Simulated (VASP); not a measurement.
Wanted: the native input for a VASP 6.6.1 run.

- Task: single point
- Functional: PBE
- Potentials or basis: VASP PAW PBE potentials, release 64 (Zr_sv, O)
- Cutoff: 600 eV
- k mesh: 9 × 9 × 9
- Occupations: gaussian, width 0.023 eV
- Spin: no spin polarisation
- Dipole correction: no
- Further INCAR settings: ALGO = Normal; EDIFF = 1e-06; NBANDS = 19

The structure of ZrO2 lies in POSCAR:

```
ZrO2
1.0
    0.0000000000      2.5450727058      2.5450727058
    2.5450727058      0.0000000000      2.5450727058
    2.5450727058      2.5450727058      0.0000000000
Zr O
1 2
Direct
    0.0000000000      0.0000000000      0.0000000000
    0.7500000000      0.7500000000      0.7500000000
    0.2500000000      0.2500000000      0.2500000000
```

One way to write it, as run:

INCAR

```
  PREC = Accurate
  ENCUT = 600
  EDIFF = 1E-6
  ISMEAR = 0
  SIGMA = 0.023
  LREAL = F
  LASPH = T
  NELM = 120
  ALGO = Normal
  ISIF = 2
  LWAVE = F
  LCHARG = F
  GGA = PE
  NBANDS = 19
  GGA_COMPAT = F
```

KPOINTS

```
regular mesh
0
Gamma
  9 9 9
```

Potentials or basis: VASP PAW PBE potentials, release 64 (Zr_sv, O).

The run is started by

```console
$ cat potpaw_PBE.64/Zr_sv/POTCAR potpaw_PBE.64/O/POTCAR > POTCAR
$ mpirun -np 1 vasp_std > vasp.out
```

It gave:

```json
{"Pressure": "3.8 GPa", "Band gap on the k mesh": "3.40 eV (least direct gap 3.88 eV)"}
```

Caveat: the cell stands under pressure; an odd mesh through Γ misses points on the zone boundary, where band edges can lie.

It took 34 s on 1 thread of Intel Xeon 8259CL, with other jobs on the host, peak memory 0.18 GiB.
